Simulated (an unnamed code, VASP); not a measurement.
# MnO2 in VASP and in the unnamed code

```
Mn O
1.0
     2.85658    0.00000    0.00000
    -1.42829    2.47387    0.00000
     0.00000    0.00000    4.60137
Mn O
1 2
Direct
  0.97175 0.98616 0.50509
  0.34615 0.66772 0.70444
  0.68623 0.33476 0.30771
```

Change from the starting cell: atoms moved at random, drawn with an rms of 0.05 Å.

Alike in both runs: task single point; functional PBEsol; k mesh 11 × 11 × 6; occupations fermi-dirac, width 0.05 eV; collinear spin.

|  | VASP | unnamed code |
| --- | --- | --- |
| version | VASP 6.6.1 | unnamed code |
| potentials or method | VASP PAW PBE potentials, release 64 (Mn_pv, O) | unnamed-code PAW |
| plane-wave cutoff (eV) | 520 | 420 |
| valence electrons in the cell | 25 | 27 |

|  | VASP | unnamed code | unnamed code less VASP |
| --- | --- | --- | --- |
| gap on the k mesh at the Fermi level (eV) | 0.56 | 0.59 | +0.032 |
| least direct gap on the mesh (eV) | 0.57 | 0.60 | +0.032 |
| pressure (GPa) | 6.0 | 5.1 | -0.97 |
| traceless stress, the component that is largest in VASP (GPa) | 1.74 | 2.23 | +0.489 |
| rms of the force components (eV/Å) | 0.808 | 0.770 | -0.0380 |
| net moment per atom (μB) | 1.00 | 1.00 | 0.000 |
| size of the moment on the site where the two differ most (μB) | 2.80 | 2.38 | -0.422 |

VASP's potentials were made for PBE, not for PBEsol. Site moments also hang on the region over which each program counts them. Atom by atom the forces differ by 0.047 eV/Å (rms over components). VASP's potentials hold 25 valence electrons a cell and the unnamed code's 27, so a difference there can come from the potentials and not from the codes.

Noted on the unnamed code's run: odd divisions of the mesh miss points on the zone boundary, where band edges often lie, so the gap on the mesh can be too wide.

Run times:

|  | VASP | unnamed code |
| --- | --- | --- |
| wall time | not given | 36 s |
| run on | 1 core | 1 thread |
| processor | AMD EPYC 9R45 (Zen 5) | Intel Xeon at 2.3 GHz |
| launch command | `mpirun -np 1 vasp_std > vasp.out` | `dft run input.yaml --threads 1 --pin off --max-ram 3584MiB --backend cpu --events-out ev --progress --plain --runs-dir out` |

Each time is that of a single run on a shared host, so it is rough. A run may also have computed things that aren't shown. The unnamed code was a development build.
